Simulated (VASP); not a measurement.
# GdO (F-43m) in VASP: notebook

Aim: see how the results for GdO move with the level of theory and the settings. Levels: PBE, PBEsol, PBEsol-based screened hybrid with 25 % exact exchange, r2SCANh. Tasks: single point, relaxation of cell and atoms.

Program: VASP 6.6.1. These are calculated values, not measurements. Logs are shortened: lines on timing, memory, paths and dates and some standing lists are left out, and cuts for length are marked.

**1. The cell of the first run**

It takes space group F-43m (No. 216, cubic). Conventional cell: a = 5.400 Å, b = 5.400 Å, c = 5.400 Å, α = 90.00°, β = 90.00°, γ = 90.00°. Gd (site symmetry -43m) has 4 O at 2.34 Å within 3.1 Å. Within 3.1 Å of O (site symmetry -43m) lie 4 Gd at 2.34 Å.

**2. Single point, PBE**

Input file INCAR:

```
SYSTEM = GdO
PREC = Accurate
ENCUT = 800
EDIFF = 1E-6
ISMEAR = -1
SIGMA = 0.05
LREAL = .FALSE.
LASPH = .TRUE.
NELM = 300
ALGO = All
ISIF = 2
LWAVE = .FALSE.
LCHARG = .FALSE.
GGA = PE
NBANDS = 19
GGA_COMPAT = .FALSE.
LMAXMIX = 6
ISEARCH = 1
KPAR = 4
```

Input file KPOINTS:

```
Automatic mesh
0
G
  9 9 9
  0 0 0
```

Input file POSCAR:

```
GdO
1.0
    0.0000000000      2.7000000000      2.7000000000
    2.7000000000      0.0000000000      2.7000000000
    2.7000000000      2.7000000000      0.0000000000
Gd O
1 1
Direct
    0.0000000000      0.0000000000      0.0000000000
    0.2500000000      0.2500000000      0.2500000000
```

Potentials or basis: VASP PAW PBE potentials, release 64 (Gd, O).

The run is started by

```console
$ cat potpaw_PBE.64/Gd/POTCAR potpaw_PBE.64/O/POTCAR > POTCAR
$ mpirun -np 4 vasp_std > vasp.out
```

OUTCAR:

```text
SYSTEM = GdO
   PREC = Accurate
   ENCUT = 800
   EDIFF = 1E-6
   ISMEAR = -1
   LREAL = .FALSE.
   LASPH = .TRUE.
   NELM = 300
   ISIF = 2
   GGA = PE

 ion  position               nearest neighbor table
   1  0.000  0.000  0.000-   2 2.34   2 2.34   2 2.34   2 2.34
   2  0.250  0.250  0.250-   1 2.34   1 2.34   1 2.34   1 2.34

  LATTYP: Found a face centered cubic cell.
 ALAT       =     5.4000000000

  Lattice vectors:

 A1 = (   0.0000000000,   2.7000000000,   2.7000000000)
 A2 = (   2.7000000000,   0.0000000000,   2.7000000000)
 A3 = (   2.7000000000,   2.7000000000,   0.0000000000)

Analysis of symmetry for initial positions (statically):
=====================================================================
 Subroutine PRICEL returns:
 Original cell was already a primitive cell.

 Routine SETGRP: Setting up the symmetry group for a
 face centered cubic supercell.

 Subroutine GETGRP returns: Found 24 space group operations
 (whereof 24 operations were pure point group operations)
 out of a pool of 48 trial point group operations.

The static configuration has the point symmetry T_d .

Analysis of symmetry for dynamics (positions and initial velocities):
=====================================================================
 Subroutine PRICEL returns:
 Original cell was already a primitive cell.

 Routine SETGRP: Setting up the symmetry group for a
 face centered cubic supercell.

 Subroutine GETGRP returns: Found 24 space group operations
 (whereof 24 operations were pure point group operations)
 out of a pool of 48 trial point group operations.

The dynamic configuration has the point symmetry T_d .

 Subroutine INISYM returns: Found 24 space group operations
 (whereof 24 operations are pure point group operations),
 and found     1 'primitive' translations

----------------------------------------------------------------------------------------

                                     Primitive cell

  volume of cell :      39.3660

  direct lattice vectors                    reciprocal lattice vectors
     0.000000000  2.700000000  2.700000000    -0.185185185  0.185185185  0.185185185
     2.700000000  0.000000000  2.700000000     0.185185185 -0.185185185  0.185185185
     2.700000000  2.700000000  0.000000000     0.185185185  0.185185185 -0.185185185

  length of vectors
     3.818376618  3.818376618  3.818376618     0.320750150  0.320750150  0.320750150

  position of ions in fractional coordinates (direct lattice)
     0.000000000  0.000000000  0.000000000
     0.250000000  0.250000000  0.250000000

  ion indices of the primitive-cell ions
   primitive index   ion index
                 1           1
                 2           2

----------------------------------------------------------------------------------------

 KPOINTS: Automatic mesh

Automatic generation of k-mesh.
 Grid dimensions read from file:
 generate k-points for:    9    9    9

 Generating k-lattice:

  Cartesian coordinates                     Fractional coordinates (reciprocal lattice)
    -0.020576132  0.020576132  0.020576132     0.111111111  0.000000000  0.000000000
     0.020576132 -0.020576132  0.020576132     0.000000000  0.111111111  0.000000000
     0.020576132  0.020576132 -0.020576132     0.000000000  0.000000000  0.111111111

  Length of vectors
     0.035638906  0.035638906  0.035638906

  Shift w.r.t. Gamma in fractional coordinates (k-lattice)
     0.000000000  0.000000000  0.000000000

 Subroutine IBZKPT returns following result:
 ===========================================

 Found     35 irreducible k-points:

 Following reciprocal coordinates:
            Coordinates               Weight
  0.000000  0.000000  0.000000      1.000000
  0.111111  0.000000  0.000000      8.000000
  0.222222  0.000000  0.000000      8.000000
  0.333333  0.000000  0.000000      8.000000
  0.444444  0.000000  0.000000      8.000000
  0.111111  0.111111  0.000000      6.000000
[... 16 lines left out ...]
 -0.333333  0.333333  0.000000     12.000000
  0.444444  0.444444  0.000000      6.000000
 [... further k-points ...]
   k-points           NKPTS =     35   k-points in BZ     NKDIM =     35   number of bands    NBANDS=     19
   number of dos      NEDOS =    301   number of ions     NIONS =      2
   total plane-waves  NPLWV =  46656
   dimension x,y,z NGX =    36 NGY =   36 NGZ =   36
   dimension x,y,z NGXF=    72 NGYF=   72 NGZF=   72
   ions per type =               1   1
   NGX,Y,Z   is equivalent  to a cutoff of  15.67, 15.67, 15.67 a.u.
   NGXF,Y,Z  is equivalent  to a cutoff of  31.35, 31.35, 31.35 a.u.
 SYSTEM =  GdO
   PREC   = accura    normal or accurate (medium, high low for compatibility)
   ISTART =      0    job   : 0-new  1-cont  2-samecut
   ICHARG =      2    charge: 1-file 2-atom 10-const
   ISPIN  =      1    spin polarized calculation?
   LNONCOLLINEAR =      F non collinear calculations
   LSORBIT =      F    spin-orbit coupling
   LASPH  =      T    aspherical Exc in radial PAW
   ENCUT  =  800.0 eV  58.80 Ry    7.67 a.u.   8.81  8.81  8.81*2*pi/ulx,y,z
   NELM   =    300;   NELMIN=  2; NELMDL= -5     # of ELM steps
   EDIFF  = 0.1E-05   stopping-criterion for ELM
   LREAL  =      F    real-space projection
   EDIFFG = 0.1E-04   stopping-criterion for IOM
   NSW    =      0    number of steps for IOM
   IBRION =     -1    ionic relax: 0-MD 1-quasi-New 2-CG
   NFREE  =      0    steps in history (QN), initial steepest desc. (CG)
   ISIF   =      2    stress and relaxation
   ISYM   =      2    0-nonsym 1-usesym 2-fastsym
   POTIM  = 0.5000    time-step for ionic-motion
   TEBEG  =    0.0;   TEEND  =   0.0 temperature during run
   PSTRESS=    0.0 pullay stress
   NELECT =      24.0000    total number of electrons
   NUPDOWN=      -1.0000    fix difference up-down
   EMIN   =  10.00;   EMAX   =-10.00  energy-range for DOS
   EFERMI =   0.00;   METHOD = LEGACY
   ISMEAR =    -1;   SIGMA  =   0.05  broadening in eV -4-tet -1-fermi 0-gaus
   EFERMI_NEDOS =   21; number of points for ismear=-14 and -15
   IALGO  =     58    algorithm
   IMIX   =      4    mixing-type and parameters
     AMIX     =   0.40;   BMIX     =  1.00
     AMIX_MAG =   1.60;   BMIX_MAG =  1.00
  volume/ion in A,a.u.               =      19.68       132.83
  Fermi-wavevector in a.u.,A,eV,Ry     =   1.388156  2.623234 26.218100  1.926976
  Thomas-Fermi vector in A             =   2.512309
   LORBIT       =      0    0 simple, 1 ext, 2 COOP (PROOUT), +10 PAW based schemes
   GGA     = PE    functional components
   LHFCALC =     F    Hartree Fock is set to
   AEXX    =    0.0000 exact exchange contribution
   IVDW    =     0    specifies the selected vdW correction
   LEPSILON=     F    determine dielectric tensor
   LRPA    =     F    only Hartree local field effects (RPA)
 non-spin polarized calculation
  energy-cutoff  :      800.00
  volume of cell :       39.37
 maximum number of plane-waves:      2085
   NGX = 17   NGY = 17   NGZ = 17

 number of electron      23.9999996 magnetization

 Free energy of the ion-electron system (eV)
  ---------------------------------------------------
  ext. energy  EPLUGINS =         0.00000000
  ---------------------------------------------------
  free energy    TOTEN  =       -15.02424267 eV

  energy without entropy =      -14.75091650  energy(sigma->0) =      -14.88757958

 E-fermi :   3.4901     XC(G=0): -10.0375

 val. band max:        3.4872125135   @ k =  -0.4444   0.1111   0.0000
 cond. band min:       3.4944921136   @ k =  -0.4444   0.1111   0.0000
 fundamental gap:      0.0072796002
 Fermi energy:         3.4901353683

 k-point     1 :       0.0000    0.0000    0.0000
  band No.  band energies     occupation
      1     -38.7679      2.00000
      2     -16.6270      2.00000
      3     -16.6270      2.00000
      4     -16.6270      2.00000
      5     -15.4447      2.00000
      6      -1.5989      2.00000
[... 11 lines left out ...]
     18       7.6510      0.00000
     19       9.4930      0.00000

 k-point     2 :       0.1111    0.0000    0.0000
  band No.  band energies     occupation
      1     -38.7622      2.00000
      2     -16.9296      2.00000
      3     -16.6386      2.00000
      4     -16.6386      2.00000
      5     -15.1635      2.00000
      6      -1.6678      2.00000
[... 11 lines left out ...]
     18       7.4204      0.00000
     19       9.2761      0.00000

 k-point     3 :       0.2222    0.0000    0.0000
  band No.  band energies     occupation
      1     -38.7476      2.00000
      2     -17.4313      2.00000
      3     -16.6678      2.00000
      4     -16.6678      2.00000
      5     -14.7231      2.00000
      6      -1.6882      2.00000
[... 11 lines left out ...]
     18       7.1478      0.00000
     19       8.6263      0.00000

 k-point     4 :       0.3333    0.0000    0.0000
  band No.  band energies     occupation
      1     -38.7309      2.00000
      2     -17.8409      2.00000
      3     -16.7006      2.00000
      4     -16.7006      2.00000
      5     -14.3957      2.00000
      6      -1.5085      2.00000
[... 11 lines left out ...]
     18       7.1628      0.00000
     19       8.0661      0.00000

 k-point     5 :       0.4444    0.0000    0.0000
  band No.  band energies     occupation
      1     -38.7200      2.00000
      2     -18.0642      2.00000
      3     -16.7218      2.00000
      4     -16.7218      2.00000
      5     -14.2330      2.00000
      6      -1.2820      2.00000
[... 11 lines left out ...]
     18       7.3625      0.00000
     19       7.7026      0.00000
[... 334 lines left out ...]
      2     -18.1206      2.00000
      3     -16.8844      2.00000
      4     -16.8404      2.00000
      5     -13.9626      2.00000
      6      -2.0521      2.00000
[... 11 lines left out ...]
     18       8.8940      0.00000
     19      10.3753      0.00000

 k-point    22 :      -0.4444    0.3333    0.0000
  band No.  band energies     occupation
      1     -38.7046      2.00000
      2     -18.1643      2.00000
      3     -16.9888      2.00000
      4     -16.8320      2.00000
      5     -13.8656      2.00000
      6      -1.8077      2.00000
[... 11 lines left out ...]
     18       8.1568      0.00000
     19      10.0832      0.00000

 k-point    23 :      -0.3333    0.3333    0.0000
  band No.  band energies     occupation
      1     -38.7063      2.00000
      2     -18.1219      2.00000
      3     -17.0419      2.00000
      4     -16.7953      2.00000
      5     -13.8779      2.00000
      6      -1.5348      2.00000
[... 11 lines left out ...]
     18       7.4246      0.00000
     19      10.0577      0.00000

 k-point    24 :       0.4444    0.4444    0.0000
  band No.  band energies     occupation
      1     -38.7042      2.00000
      2     -18.2138      2.00000
      3     -16.8706      2.00000
      4     -16.8706      2.00000
      5     -13.9005      2.00000
      6      -2.1559      2.00000
[... 11 lines left out ...]
     18       9.3856      0.00000
     19       9.9236      0.00000

 [... further k-points ...]

------------------------ aborting loop because EDIFF is reached ----------------------------------------

  FORCE on cell =-STRESS in cart. coord.  units (eV):
  Direction    XX          YY          ZZ          XY          YZ          ZX
  --------------------------------------------------------------------------------------
  -------------------------------------------------------------------------------------
  Total       -1.0770350     -1.0770350     -1.0770350      0.0000000     -0.0000000      0.0000000
  in kB      -43.8348075    -43.8348075    -43.8348075      0.0000000     -0.0000000      0.0000000
  external PRESSURE =     -43.8348075 kB  Pullay stress =       0.0000000 kB

 VOLUME and BASIS-vectors are now :
 -----------------------------------------------------------------------------
  energy-cutoff  :      800.00
  volume of cell :       39.37
      direct lattice vectors                 reciprocal lattice vectors
     0.000000000  2.700000000  2.700000000    -0.185185185  0.185185185  0.185185185
     2.700000000  0.000000000  2.700000000     0.185185185 -0.185185185  0.185185185
     2.700000000  2.700000000  0.000000000     0.185185185  0.185185185 -0.185185185

 POSITION                                       TOTAL-FORCE (eV/Angst)
 -----------------------------------------------------------------------------------
      0.00000      0.00000      0.00000        -0.000000     -0.000000     -0.000000
      1.35000      1.35000      1.35000         0.000000      0.000000      0.000000
 -----------------------------------------------------------------------------------
    total drift:                               -0.000000     -0.000000     -0.000000

  FREE ENERGIE OF THE ION-ELECTRON SYSTEM (eV)
  ---------------------------------------------------
  free  energy   TOTEN  =       -15.0242426658 eV

  energy  without entropy=      -14.7508470864  energy(sigma->0) =      -14.88754488
```

It took 47 s on 4 MPI ranks of AMD EPYC 9R45 (Zen 5), shared host; peak memory 0.26 GiB.

Results:

| Property | Result |
| --- | --- |
| Free energy | -15.0242 eV |
| Pressure | -4.4 GPa |
| Band gap on the k mesh | zero (bands 12 and 13 overlap by 0.04 eV) |

Caveat: the cell stands under tension; spin-orbit coupling is left out, which moves the levels of the heavy elements; the run has no spin polarisation; semilocal functionals describe open f shells poorly, which spoils levels, moments and volumes. With open d or f shells a metallic result of PBE can be an artefact of self-interaction; +U or a hybrid may open a gap.

**3. Relaxation of cell and atoms, PBEsol, collinear spin, ferromagnetic start, target pressure 30 GPa, at which the enthalpy is minimised**

Input file INCAR:

```
SYSTEM = GdO
PREC     = Accurate       ! precision mode
ENCUT    = 800            ! plane-wave cutoff, eV
EDIFF    = 1E-7           ! SCF threshold, eV
ISMEAR   = -1             ! smearing method
SIGMA    = 0.05           ! smearing width, eV
LREAL    = .False.        ! projectors in reciprocal space
LASPH    = .True.         ! aspherical terms in the spheres
NELM     = 300            ! most SCF steps
ALGO     = All            ! electronic algorithm
ISIF     = 3              ! what is computed and relaxed
LWAVE    = .False.        ! write WAVECAR
LCHARG   = .False.        ! write CHGCAR
ISPIN    = 2              ! spin polarisation
MAGMOM   = 7 0            ! initial moments
LORBIT   = 11             ! projections on sites
LMAXMIX  = 6              ! l up to which the mixer works
GGA      = PS             ! functional
IBRION   = 2              ! ionic algorithm
NSW      = 60             ! ionic steps
EDIFFG   = -0.01          ! ionic threshold
PSTRESS  = 300.0        
GGA_COMPAT= .False.      
NELMIN   = 4            
ISEARCH  = 1            
KPAR     = 4
```

Input file KPOINTS:

```
regular mesh
0
Gamma
  9 9 9
  0 0 0
```

POSCAR is that of step 2.

Potentials or basis: VASP PAW PBE potentials, release 64 (Gd, O).

The run is started by

```console
$ cat potpaw_PBE.64/Gd/POTCAR potpaw_PBE.64/O/POTCAR > POTCAR
$ mpirun -np 4 vasp_std > vasp.out
```

Wall time 27 min (4 MPI ranks of Intel Xeon Platinum 8488C (Sapphire Rapids), shared host); peak memory 0.43 GiB.

Results (log left out):

* Free energy: -22.2346 eV
* Relaxed volume: 15.44 Å³/atom
* Relaxed cell: a = 3.521 Å, b = 3.521 Å, c = 3.521 Å, α = 60.00°, β = 60.00°, γ = 60.00°
* Space group after relaxing (to 0.1 Å): F-43m (No. 216)
* Energy change on relaxing (the run minimises the enthalpy): +234.7 meV/atom
* Ionic steps: 5
* Pressure after relaxing: 30.0 GPa
* Band gap on the k mesh: zero (filled and empty bands overlap)
* Net moment: -6.03 μB per cell
* Site moments: Gd -6.38; O +0.04 μB
* Valence electrons inside the program's atomic spheres: Gd 15.46; O 5.09

The path:
| step | energy change (eV) | largest force (eV/Å) | pressure (GPa) | volume (Å³) |
| --- | --- | --- | --- | --- |
| 1 | 0.0000 | 0.0000 | -4.38 | 39.37 |
| 2 | 7.2454 | 0.0000 | 216.19 | 19.87 |
| 3 | 0.2865 | 0.0000 | 22.83 | 31.98 |
| 4 | 0.4155 | 0.0000 | 27.99 | 31.17 |
| 5 | 0.4694 | 0.0000 | 30.02 | 30.87 |

Final structure:
```
Gd O
1.0
     0.00000    2.48987    2.48987
     2.48987    0.00000    2.48987
     2.48987    2.48987    0.00000
Gd O
1 1
Direct
  0.00000 0.00000 0.00000
  0.25000 0.25000 0.25000
```

Levels at points of the mesh, in eV from the Fermi level:
Spin up:
```
           k point  band 6  band 7  band 8  band 9  band 10  band 11  band 12  band 13
(0.00, 0.00, 0.00)   -6.91   -6.91   -6.91   -2.36     1.14     1.14     1.14     1.56
```
Spin down:
```
           k point  band 12  band 13  band 14  band 15  band 16  band 17  band 18  band 19
(0.00, 0.00, 0.00)    -3.56    -3.53    -3.53    -3.53    -0.62     3.42     3.42     6.43
```

Caveat: the cell is relaxed towards a set pressure, so the run minimises the enthalpy, not the energy; the volume moved by over 15 % at a fixed basis, so the end points are rough; the PAW data sets were made with another functional, which shifts forces and pressure a little; spin-orbit coupling is left out, which moves the levels of the heavy elements; a cell with one magnetic atom can't hold antiferromagnetic order, which such compounds often take; semilocal functionals describe open f shells poorly, which spoils levels, moments and volumes. With open d or f shells a metallic result of PBEsol can be an artefact of self-interaction; +U or a hybrid may open a gap.

**4. Single point, PBEsol-based screened hybrid with 25 % exact exchange, collinear spin, ferromagnetic start**

POSCAR is that of step 3.

Input file INCAR.step1:

```
PREC = Accurate
ENCUT = 520
EDIFF = 1E-5
ISMEAR = -1
SIGMA = 0.05
LREAL = False
LASPH = True
NELM = 150
ALGO = Normal
ISIF = 2
LWAVE = True
LCHARG = False
ISPIN = 2
MAGMOM = 7 0
LORBIT = 11
LMAXMIX = 6
GGA = PE
NBANDS = 23
KPAR = 4
```

Input file INCAR.step2:

```
PREC = Accurate
ENCUT = 520
EDIFF = 1E-7
ISMEAR = -1
SIGMA = 0.05
LREAL = False
LASPH = True
NELM = 150
ALGO = Normal
ISIF = 2
LWAVE = False
LCHARG = False
ISPIN = 2
MAGMOM = 7 0
LORBIT = 11
LMAXMIX = 6
GGA = PS
LHFCALC = True
AEXX = 0.25
HFSCREEN = 0.207
PRECFOCK = Normal
ISTART = 1
NBANDS = 23
KPAR = 4
```

Input file KPOINTS:

```
Automatic mesh
0
Gamma
  5 5 5
```

The run is started by

```console
$ cat potpaw_PBE.64/Gd/POTCAR potpaw_PBE.64/O/POTCAR > POTCAR
$ cp INCAR.step1 INCAR
$ mpirun -np 4 vasp_std > vasp.out
$ cp INCAR.step2 INCAR
$ mpirun -np 4 vasp_std > vasp.out
```

Wall time 43 min (4 MPI ranks of Oxide Virtual Turin-like, shared host); peak memory 0.27 GiB.

The run converged. Its results:

- Free energy: -36.6688 eV
- Pressure: -4.7 GPa
- Band gap on the k mesh: zero (filled and empty bands overlap)
- Net moment: 7.98 μB per cell
- Site moments: Gd +7.08; O +0.02 μB
- Valence electrons inside the program's atomic spheres: Gd 15.13; O 5.03

Levels at points of the mesh, in eV from the Fermi level:
Spin up:
```tsv
k point	band 12	band 13	band 14	band 15	band 16	band 17	band 18	band 19	band 20	band 21
(0.00, 0.00, 0.00)	-8.32	-6.55	-6.55	-6.55	-2.82	3.19	3.19	5.11	5.11	5.11
```
Spin down:
| k point | band 4 | band 5 | band 6 | band 7 | band 8 | band 9 | band 10 | band 11 | band 12 | band 13 |
| --- | --- | --- | --- | --- | --- | --- | --- | --- | --- | --- |
| (0.00, 0.00, 0.00) | -22.19 | -21.57 | -6.44 | -6.44 | -6.44 | -0.61 | 3.51 | 3.51 | 3.51 | 3.87 |

Caveat: the k points lie up to 0.40 Å⁻¹ apart, too coarse for converged energies and pressures of a metal; the PAW data sets were made with another functional, which shifts forces and pressure a little; spin-orbit coupling is left out, which moves the levels of the heavy elements; a cell with one magnetic atom can't hold antiferromagnetic order, which such compounds often take. The state reached can hang on the start; a lower one may exist.

(Continued in part 2 of 2.)

The gap in the log of VASP goes by the Fermi energy; the results here count the filled bands.